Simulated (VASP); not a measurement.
Write the native input for VASP 6.6.1 that does the following.

```
Task                   : single point
Functional             : LDA
Potentials or basis    : VASP PAW LDA potentials, release 64 (Na_pv, H, F)
Cutoff                 : 600 eV
k mesh                 : 10 × 10 × 10
Occupations            : fermi-dirac, width 0.03 eV
Spin                   : no spin polarisation
Dipole correction      : no
Further INCAR settings : ALGO = Normal; EDIFF = 1e-06; NBANDS = 19
```

The structure of NaHF2 lies in POSCAR:

```
NaHF2
1.0
    1.6972920983      0.9799320498      4.5708320076
   -1.6972920983      0.9799320498      4.5708320076
    0.0000000000     -1.9598640997      4.5708320076
Na H F
1 1 2
Direct
    0.0000000000      0.0000000000      0.0000000000
    0.5082918820      0.5082918820      0.5082918820
    0.5746269380      0.5746269380      0.5746269380
    0.4170811800      0.4170811800      0.4170811800
```

The input as run:

INCAR

```
SYSTEM = NaHF2
PREC = Accurate ; ENCUT = 600
EDIFF = 1E-6 ; ISMEAR = -1
SIGMA = 0.03 ; LREAL = .FALSE.
LASPH = .TRUE. ; NELM = 120
ALGO = Normal ; ISIF = 2
LWAVE = .FALSE. ; LCHARG = .FALSE.
GGA = CA ; NBANDS = 19
GGA_COMPAT = .FALSE.
```

KPOINTS

```
regular mesh
0
G
  10 10 10
  0 0 0
```

Potentials or basis: VASP PAW LDA potentials, release 64 (Na_pv, H, F).

Run with:

```bash
$ cat potpaw_LDA.64/Na_pv/POTCAR potpaw_LDA.64/H/POTCAR potpaw_LDA.64/F/POTCAR > POTCAR
$ mpirun -np 1 vasp_std > vasp.out
```

Results of the run:

```
Pressure               : 6.7 GPa
Largest force          : 7.281 eV/Å
Band gap on the k mesh : 6.24 eV (least direct gap 6.32 eV)
```

Caveat: the stress differs along the axes, from -2 to 25 GPa; forces of over 1 eV/Å act on the atoms, so gaps and moduli don't describe the material at rest.

Run time: 2.2 min on 1 thread of Intel Xeon 8481C, with other jobs on the host, peak memory 0.26 GiB.
